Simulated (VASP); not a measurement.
# Rb (Fm-3m) in VASP: further runs

Runs on Rb. Level: PBE. Tasks: single point.

Everything below comes from runs of VASP 6.6.1. Logs are shortened: lines on timing, memory, paths and dates and some standing lists are left out, and cuts for length are marked.

### 1 The cell of the first run

Symmetry: Fm-3m, No. 225, cubic system. Conventional cell: a = 7.007 Å, b = 7.007 Å, c = 7.007 Å, α = 90.00°, β = 90.00°, γ = 90.00°.

This isn't the form of Rb at room conditions, which is bcc.

### 2 Single point, PBE (86.00 Å³/atom)

INCAR

```
SYSTEM = Rb
  PREC = Accurate
  ENCUT = 520
  EDIFF = 1E-6
  ISMEAR = -1
  SIGMA = 0.03
  LREAL = .FALSE.
  LASPH = .TRUE.
  NELM = 60
  ALGO = Normal
  ISIF = 2
  LWAVE = .FALSE.
  LCHARG = .TRUE.
  GGA = PE
  LELF = .TRUE.
  LVHAR = .TRUE.
  NBANDS = 10
```

KPOINTS

```
regular mesh
0
G
  11 11 11
  0 0 0
```

POSCAR

```
Rb
1.0
    0.0000000000      3.5034013123      3.5034013123
    3.5034013123      0.0000000000      3.5034013123
    3.5034013123      3.5034013123      0.0000000000
Rb
1
Direct
    0.0000000000      0.0000000000      0.0000000000
```

Potentials or basis: VASP PAW PBE potentials, release 64 (Rb_sv).

Launch:

```sh
> cat potpaw_PBE.64/Rb_sv/POTCAR > POTCAR
> mpirun -np 1 vasp_std > vasp.out
```

OUTCAR:

```text
SYSTEM = Rb
   PREC = Accurate
   ENCUT = 520
   EDIFF = 1E-6
   ISMEAR = -1
   LREAL = .FALSE.
   LASPH = .TRUE.
   NELM = 60
   ISIF = 2
   GGA = PE

 ion  position               nearest neighbor table
   1  0.000  0.000  0.000-

  LATTYP: Found a face centered cubic cell.
 ALAT       =     7.0068026246

  Lattice vectors:

 A1 = (   0.0000000000,   3.5034013123,   3.5034013123)
 A2 = (   3.5034013123,   0.0000000000,   3.5034013123)
 A3 = (   3.5034013123,   3.5034013123,   0.0000000000)

Analysis of symmetry for initial positions (statically):
=====================================================================
 Subroutine PRICEL returns:
 Original cell was already a primitive cell.

 Routine SETGRP: Setting up the symmetry group for a
 face centered cubic supercell.

 Subroutine GETGRP returns: Found 48 space group operations
 (whereof 48 operations were pure point group operations)
 out of a pool of 48 trial point group operations.

The static configuration has the point symmetry O_h .

Analysis of symmetry for dynamics (positions and initial velocities):
=====================================================================
 Subroutine PRICEL returns:
 Original cell was already a primitive cell.

 Routine SETGRP: Setting up the symmetry group for a
 face centered cubic supercell.

 Subroutine GETGRP returns: Found 48 space group operations
 (whereof 48 operations were pure point group operations)
 out of a pool of 48 trial point group operations.

The dynamic configuration has the point symmetry O_h .

 Subroutine INISYM returns: Found 48 space group operations
 (whereof 48 operations are pure point group operations),
 and found     1 'primitive' translations

----------------------------------------------------------------------------------------

                                     Primitive cell

  volume of cell :      86.0002

  direct lattice vectors                    reciprocal lattice vectors
     0.000000000  3.503401312  3.503401312    -0.142718449  0.142718449  0.142718449
     3.503401312  0.000000000  3.503401312     0.142718449 -0.142718449  0.142718449
     3.503401312  3.503401312  0.000000000     0.142718449  0.142718449 -0.142718449

  length of vectors
     4.954557650  4.954557650  4.954557650     0.247195604  0.247195604  0.247195604
[... 80 lines left out ...]
   LREAL  =      F    real-space projection
   EDIFFG = 0.1E-04   stopping-criterion for IOM
   NSW    =      0    number of steps for IOM
   IBRION =     -1    ionic relax: 0-MD 1-quasi-New 2-CG
   NFREE  =      0    steps in history (QN), initial steepest desc. (CG)
   ISIF   =      2    stress and relaxation
   ISYM   =      2    0-nonsym 1-usesym 2-fastsym
   POTIM  = 0.5000    time-step for ionic-motion
   TEBEG  =    0.0;   TEEND  =   0.0 temperature during run
   PSTRESS=    0.0 pullay stress
   NELECT =       9.0000    total number of electrons
   NUPDOWN=      -1.0000    fix difference up-down
   EMIN   =  10.00;   EMAX   =-10.00  energy-range for DOS
   EFERMI =   0.00;   METHOD = LEGACY
   ISMEAR =    -1;   SIGMA  =   0.03  broadening in eV -4-tet -1-fermi 0-gaus
   EFERMI_NEDOS =   21; number of points for ismear=-14 and -15
   IALGO  =     38    algorithm
   IMIX   =      4    mixing-type and parameters
     AMIX     =   0.40;   BMIX     =  1.00
     AMIX_MAG =   1.60;   BMIX_MAG =  1.00
  volume/ion in A,a.u.               =      86.00       580.36
  Fermi-wavevector in a.u.,A,eV,Ry     =   0.771476  1.457878  8.097851  0.595175
  Thomas-Fermi vector in A             =   1.872902
   LORBIT       =      0    0 simple, 1 ext, 2 COOP (PROOUT), +10 PAW based schemes
   GGA     = PE    functional components
   LHFCALC =     F    Hartree Fock is set to
   AEXX    =    0.0000 exact exchange contribution
   IVDW    =     0    specifies the selected vdW correction
   LEPSILON=     F    determine dielectric tensor
   LRPA    =     F    only Hartree local field effects (RPA)
 non-spin polarized calculation
  energy-cutoff  :      520.00
  volume of cell :       86.00
 maximum number of plane-waves:      2331
 NGX is ok and might be reduce to    40
   NGX = 19   NGY = 19   NGZ = 19

 number of electron       9.0000000 magnetization

 Free energy of the ion-electron system (eV)
  ---------------------------------------------------
  ext. energy  EPLUGINS =         0.00000000
  ---------------------------------------------------
  free energy    TOTEN  =        -0.93453120 eV

  energy without entropy =       -0.93163024  energy(sigma->0) =       -0.93308072

 E-fermi :   0.1719     XC(G=0):  -5.6036

 val. band max:        0.1343814087   @ k =  -0.2727   0.2727   0.0000
 cond. band min:       0.2020678353   @ k =  -0.2727   0.2727   0.0909
 fundamental gap:      0.0676864266
 Fermi energy:         0.1718915688

 k-point     1 :       0.0000    0.0000    0.0000
  band No.  band energies     occupation
      1     -28.7285      2.00000
      2     -12.7658      2.00000
      3     -12.7658      2.00000
      4     -12.7658      2.00000
      5      -1.9062      2.00000
      6       3.7845      0.00000
      7       3.7845      0.00000
      8       3.7845      0.00000
      9       5.1746      0.00000
     10       5.1746      0.00000
[... 287 lines left out ...]
 k-point    24 :      -0.1818    0.1818    0.0000
  band No.  band energies     occupation
      1     -28.7251      2.00000
      2     -12.8293      2.00000
      3     -12.7923      2.00000
      4     -12.7737      2.00000
      5      -0.9274      2.00000
      6       2.4499      0.00000
      7       3.1043      0.00000
      8       4.1814      0.00000
      9       4.3960      0.00000
     10       5.5967      0.00000

 [... further k-points ...]

------------------------ aborting loop because EDIFF is reached ----------------------------------------

  FORCE on cell =-STRESS in cart. coord.  units (eV):
  Direction    XX          YY          ZZ          XY          YZ          ZX
  --------------------------------------------------------------------------------------
  -------------------------------------------------------------------------------------
  Total        0.1001301      0.1001301      0.1001301      0.0000000     -0.0000000     -0.0000000
  in kB        1.8654150      1.8654150      1.8654150      0.0000000     -0.0000000     -0.0000000
  external PRESSURE =       1.8654150 kB  Pullay stress =       0.0000000 kB

 VOLUME and BASIS-vectors are now :
 -----------------------------------------------------------------------------
  energy-cutoff  :      520.00
  volume of cell :       86.00
      direct lattice vectors                 reciprocal lattice vectors
     0.000000000  3.503401312  3.503401312    -0.142718449  0.142718449  0.142718449
     3.503401312  0.000000000  3.503401312     0.142718449 -0.142718449  0.142718449
     3.503401312  3.503401312  0.000000000     0.142718449  0.142718449 -0.142718449

 POSITION                                       TOTAL-FORCE (eV/Angst)
 -----------------------------------------------------------------------------------
      0.00000      0.00000      0.00000         0.000000      0.000000     -0.000000
 -----------------------------------------------------------------------------------
    total drift:                               -0.000000     -0.000000     -0.000000

  FREE ENERGIE OF THE ION-ELECTRON SYSTEM (eV)
  ---------------------------------------------------
  free  energy   TOTEN  =        -0.9345311975 eV

  energy  without entropy=       -0.9316302359  energy(sigma->0) =       -0.93308072
```

OSZICAR:

```text
N       E                     dE             d eps       ncg     rms          rms(c)
DAV:   1     0.433628086354E+02    0.43363E+02   -0.33581E+03  1120   0.666E+02
DAV:   2     0.199434861488E+01   -0.41368E+02   -0.40528E+02  1230   0.127E+02
DAV:   3    -0.794628597471E+00   -0.27890E+01   -0.27790E+01  1422   0.332E+01
DAV:   4    -0.931486282239E+00   -0.13686E+00   -0.13611E+00  1636   0.648E+00
DAV:   5    -0.933545730908E+00   -0.20594E-02   -0.20588E-02  1464   0.750E-01    0.131E+00
DAV:   6    -0.933750323390E+00   -0.20459E-03   -0.21685E-03  1616   0.260E-01    0.796E-01
DAV:   7    -0.934424660966E+00   -0.67434E-03   -0.31210E-03  1342   0.322E-01    0.510E-02
DAV:   8    -0.934517758312E+00   -0.93097E-04   -0.10642E-04  1310   0.806E-02    0.223E-02
DAV:   9    -0.934531637855E+00   -0.13880E-04   -0.17434E-05  1428   0.319E-02    0.545E-03
DAV:  10    -0.934531197470E+00    0.44039E-06   -0.52054E-06  1516   0.130E-02
   1 F= -.93453120E+00 E0= -.93308072E+00  d E =-.290096E-02
```

It took 27 s on 1 thread of Intel Xeon Platinum 8488C (Sapphire Rapids), shared host; peak memory 0.24 GiB.

What came out:

```yaml
Free_energy: -0.9345 eV
Pressure: 0.2 GPa
Band_gap_on_the_k_mesh: zero (an odd number of electrons rules out a gap without spin polarisation)
```

### 3 Single point, PBE (88.70 Å³/atom)

This run uses another cell than the first one, of 88.70 Å³/atom.

INCAR

```
  ALGO = Normal
  EDIFF = 1E-7
  ENCUT = 520
  GGA = PE
  ISIF = 2
  ISMEAR = -1
  LASPH = True
  LCHARG = False
  LREAL = False
  LWAVE = False
  NBANDS = 10
  NELM = 60
  PREC = Accurate
  SIGMA = 0.03
```

KPOINTS

```
k-points
0
Gamma
  11 11 11
```

POSCAR

```
Rb
1.0
    0.0000000000      3.5396544440      3.5396544440
    3.5396544440      0.0000000000      3.5396544440
    3.5396544440      3.5396544440      0.0000000000
Rb
1
Direct
    0.0000000000      0.0000000000      0.0000000000
```

Potentials or basis: VASP PAW PBE potentials, release 64 (Rb_sv).

Launch:

```sh
> cat potpaw_PBE.64/Rb_sv/POTCAR > POTCAR
> mpirun -np 1 vasp_std > vasp.out
```

OUTCAR:

```text
EDIFF = 1E-7
   ENCUT = 520
   GGA = PE
   ISIF = 2
   ISMEAR = -1
   LASPH = True
   LREAL = False
   NELM = 60
   PREC = Accurate

 ion  position               nearest neighbor table
   1  0.000  0.000  0.000-

  LATTYP: Found a face centered cubic cell.
 ALAT       =     7.0793088880

  Lattice vectors:

 A1 = (   0.0000000000,   3.5396544440,   3.5396544440)
 A2 = (   3.5396544440,   0.0000000000,   3.5396544440)
 A3 = (   3.5396544440,   3.5396544440,   0.0000000000)

[... 488 lines left out ...]
      9       4.2838      0.00000
     10       5.4489      0.00000

 [... further k-points ...]

------------------------ aborting loop because EDIFF is reached ----------------------------------------

  FORCE on cell =-STRESS in cart. coord.  units (eV):
  Direction    XX          YY          ZZ          XY          YZ          ZX
  --------------------------------------------------------------------------------------
  -------------------------------------------------------------------------------------
  Total        0.0458640      0.0458640      0.0458640     -0.0000000      0.0000000      0.0000000
  in kB        0.8284566      0.8284566      0.8284566     -0.0000000      0.0000000      0.0000000
  external PRESSURE =       0.8284566 kB  Pullay stress =       0.0000000 kB

 VOLUME and BASIS-vectors are now :
 -----------------------------------------------------------------------------
  energy-cutoff  :      520.00
  volume of cell :       88.70
      direct lattice vectors                 reciprocal lattice vectors
     0.000000000  3.539654444  3.539654444    -0.141256727  0.141256727  0.141256727
     3.539654444  0.000000000  3.539654444     0.141256727 -0.141256727  0.141256727
     3.539654444  3.539654444  0.000000000     0.141256727  0.141256727 -0.141256727

 POSITION                                       TOTAL-FORCE (eV/Angst)
 -----------------------------------------------------------------------------------
      0.00000      0.00000      0.00000         0.000000      0.000000      0.000000
 -----------------------------------------------------------------------------------
    total drift:                               -0.000000     -0.000000     -0.000000

  FREE ENERGIE OF THE ION-ELECTRON SYSTEM (eV)
  ---------------------------------------------------
  free  energy   TOTEN  =        -0.9367777759 eV

  energy  without entropy=       -0.9338254964  energy(sigma->0) =       -0.93530164
```

OSZICAR:

```text
N       E                     dE             d eps       ncg     rms          rms(c)
DAV:   1     0.426155134407E+02    0.42616E+02   -0.33912E+03  1120   0.664E+02
DAV:   2     0.193675334222E+01   -0.40679E+02   -0.39815E+02  1212   0.126E+02
DAV:   3    -0.794407198960E+00   -0.27312E+01   -0.27207E+01  1424   0.323E+01
DAV:   4    -0.933636443518E+00   -0.13923E+00   -0.13887E+00  1636   0.611E+00
DAV:   5    -0.935581794587E+00   -0.19454E-02   -0.19450E-02  1466   0.704E-01    0.126E+00
DAV:   6    -0.935925195793E+00   -0.34340E-03   -0.20072E-03  1574   0.254E-01    0.761E-01
DAV:   7    -0.936667030722E+00   -0.74183E-03   -0.30109E-03  1352   0.316E-01    0.481E-02
DAV:   8    -0.936765390808E+00   -0.98360E-04   -0.10646E-04  1318   0.829E-02    0.216E-02
DAV:   9    -0.936778182363E+00   -0.12792E-04   -0.14298E-05  1426   0.293E-02    0.532E-03
DAV:  10    -0.936777703872E+00    0.47849E-06   -0.46326E-06  1586   0.121E-02    0.122E-03
DAV:  11    -0.936777775900E+00   -0.72028E-07   -0.18286E-07  1250   0.264E-03
   1 F= -.93677778E+00 E0= -.93530164E+00  d E =-.295228E-02
```

Run time: 39 s. Hardware: 1 thread of Intel Xeon Platinum 8488C (Sapphire Rapids), shared host; peak memory 0.24 GiB.

What came out:

```
Free energy            : -0.9368 eV
Pressure               : 0.1 GPa
Band gap on the k mesh : zero (an odd number of electrons rules out a gap without spin polarisation)
```

Levels at points of the mesh, in eV from the Fermi level:
| k point | band 2 | band 3 | band 4 | band 5 | band 6 | band 7 | band 8 | band 9 |
| --- | --- | --- | --- | --- | --- | --- | --- | --- |
| (0.00, 0.00, 0.00) | -12.95 | -12.95 | -12.95 | -2.03 | 3.59 | 3.59 | 3.59 | 4.95 |

### 4 Single point, PBE

This run uses another cell than the first one, of 91.44 Å³/atom.

INCAR

```
SYSTEM = Rb
ALGO = Normal
EDIFF = 1E-6
ENCUT = 520
GGA = PE
ISIF = 2
ISMEAR = -1
LASPH = .TRUE.
LCHARG = .FALSE.
LREAL = .FALSE.
LWAVE = .FALSE.
NBANDS = 10
NELM = 80
PREC = Accurate
SIGMA = 0.03
```

KPOINTS

```
k-points
0
G
  11 11 11
  0 0 0
```

POSCAR

```
Rb
1.0
    0.0000000000      3.5757758617      3.5757758617
    3.5757758617      0.0000000000      3.5757758617
    3.5757758617      3.5757758617      0.0000000000
Rb
1
Direct
    0.0000000000      0.0000000000      0.0000000000
```

Potentials or basis: VASP PAW PBE potentials, release 64 (Rb_sv).

Launch:

```sh
> cat potpaw_PBE.64/Rb_sv/POTCAR > POTCAR
> mpirun -np 1 vasp_std > vasp.out
```

OUTCAR:

```text
SYSTEM = Rb
   EDIFF = 1E-6
   ENCUT = 520
   GGA = PE
   ISIF = 2
   ISMEAR = -1
   LASPH = .TRUE.
   LREAL = .FALSE.
   NELM = 80
   PREC = Accurate

 ion  position               nearest neighbor table
   1  0.000  0.000  0.000-

  LATTYP: Found a face centered cubic cell.
 ALAT       =     7.1515517234

  Lattice vectors:

 A1 = (   0.0000000000,   3.5757758617,   3.5757758617)
 A2 = (   3.5757758617,   0.0000000000,   3.5757758617)
[... 491 lines left out ...]
     10       5.3057      0.00000

 [... further k-points ...]

------------------------ aborting loop because EDIFF is reached ----------------------------------------

  FORCE on cell =-STRESS in cart. coord.  units (eV):
  Direction    XX          YY          ZZ          XY          YZ          ZX
  --------------------------------------------------------------------------------------
  -------------------------------------------------------------------------------------
  Total       -0.0020470     -0.0020470     -0.0020470      0.0000000      0.0000000      0.0000000
  in kB       -0.0358662     -0.0358662     -0.0358662      0.0000000      0.0000000      0.0000000
  external PRESSURE =      -0.0358662 kB  Pullay stress =       0.0000000 kB

 VOLUME and BASIS-vectors are now :
 -----------------------------------------------------------------------------
  energy-cutoff  :      520.00
  volume of cell :       91.44
      direct lattice vectors                 reciprocal lattice vectors
     0.000000000  3.575775862  3.575775862    -0.139829793  0.139829793  0.139829793
     3.575775862  0.000000000  3.575775862     0.139829793 -0.139829793  0.139829793
     3.575775862  3.575775862  0.000000000     0.139829793  0.139829793 -0.139829793

 POSITION                                       TOTAL-FORCE (eV/Angst)
 -----------------------------------------------------------------------------------
      0.00000      0.00000      0.00000        -0.000000      0.000000      0.000000
 -----------------------------------------------------------------------------------
    total drift:                               -0.000000     -0.000000     -0.000000

  FREE ENERGIE OF THE ION-ELECTRON SYSTEM (eV)
  ---------------------------------------------------
  free  energy   TOTEN  =        -0.9374428259 eV

  energy  without entropy=       -0.9344385099  energy(sigma->0) =       -0.93594067
```

OSZICAR:

```text
N       E                     dE             d eps       ncg     rms          rms(c)
DAV:   1     0.420700499517E+02    0.42070E+02   -0.32961E+03  1120   0.657E+02
DAV:   2     0.184873106155E+01   -0.40221E+02   -0.39375E+02  1250   0.124E+02
DAV:   3    -0.819847225109E+00   -0.26686E+01   -0.26533E+01  1530   0.323E+01
DAV:   4    -0.933421816321E+00   -0.11357E+00   -0.11344E+00  1568   0.561E+00
DAV:   5    -0.936043186973E+00   -0.26214E-02   -0.26212E-02  1540   0.718E-01    0.121E+00
DAV:   6    -0.936518820581E+00   -0.47563E-03   -0.18045E-03  1546   0.248E-01    0.728E-01
DAV:   7    -0.937331207094E+00   -0.81239E-03   -0.29843E-03  1326   0.316E-01    0.450E-02
DAV:   8    -0.937433875289E+00   -0.10267E-03   -0.11855E-04  1332   0.897E-02    0.175E-02
DAV:   9    -0.937443238952E+00   -0.93637E-05   -0.90531E-06  1450   0.230E-02    0.505E-03
DAV:  10    -0.937442825909E+00    0.41304E-06   -0.36968E-06  1500   0.104E-02
   1 F= -.93744283E+00 E0= -.93594067E+00  d E =-.300432E-02
```

It took 28 s on 1 thread of Intel Xeon Platinum 8488C (Sapphire Rapids), shared host; peak memory 0.23 GiB.

Results:

| Item | Value |
| --- | --- |
| Free energy | -0.9374 eV |
| Pressure | 0.0 GPa |
| Band gap on the k mesh | zero (an odd number of electrons rules out a gap without spin polarisation) |

### 5 Single point, PBE (94.18 Å³/atom)

This run uses another cell than the first one, of 94.18 Å³/atom.

INCAR

```
  PREC = Accurate
  ENCUT = 520
  EDIFF = 1E-6
  ISMEAR = -1
  SIGMA = 0.03
  LREAL = F
  LASPH = T
  NELM = 60
  ALGO = Normal
  ISIF = 2
  LWAVE = F
  LCHARG = F
  GGA = PE
  NBANDS = 10
```

KPOINTS

```
Automatic mesh
0
Gamma
  11 11 11
```

POSCAR

```
Rb
1.0
    0.0000000000      3.6111818858      3.6111818858
    3.6111818858      0.0000000000      3.6111818858
    3.6111818858      3.6111818858      0.0000000000
Rb
1
Direct
    0.0000000000      0.0000000000      0.0000000000
```

Launch:

```sh
> cat potpaw_PBE.64/Rb_sv/POTCAR > POTCAR
> mpirun -np 1 vasp_std > vasp.out
```

It took 38 s on 1 thread of Intel Xeon Platinum 8488C (Sapphire Rapids), shared host; peak memory 0.24 GiB.

It converged, with:

| Property | Result |
| --- | --- |
| Free energy | -0.9367 eV |
| Pressure | -0.1 GPa |
| Band gap on the k mesh | zero (an odd number of electrons rules out a gap without spin polarisation) |

Levels at points of the mesh, in eV from the Fermi level:
| k point | band 2 | band 3 | band 4 | band 5 | band 6 | band 7 | band 8 | band 9 |
| --- | --- | --- | --- | --- | --- | --- | --- | --- |
| (0.00, 0.00, 0.00) | -12.99 | -12.99 | -12.99 | -1.95 | 3.54 | 3.54 | 3.54 | 4.84 |

### 6 The runs side by side

```tsv
cell	gap on the mesh (eV)	pressure (GPa)
a = 4.955 Å, angles 60.0°, 1 atom	none	0.2
a = 5.006 Å, angles 60.0°, 1 atom	none	0.1
a = 5.057 Å, angles 60.0°, 1 atom	none	0.0
a = 5.107 Å, angles 60.0°, 1 atom	none	-0.1
```

Alike in all rows: task single point; level PBE; potentials or basis VASP PAW PBE potentials, release 64 (Rb_sv); no spin polarisation; k mesh 11 × 11 × 11; cutoff (eV) 520; smearing fermi-dirac 0.03 eV.

Total energies depend on the potentials used, so only differences within one code and one set of settings carry meaning.

The gap in the log of VASP goes by the Fermi energy; the results here count the filled bands.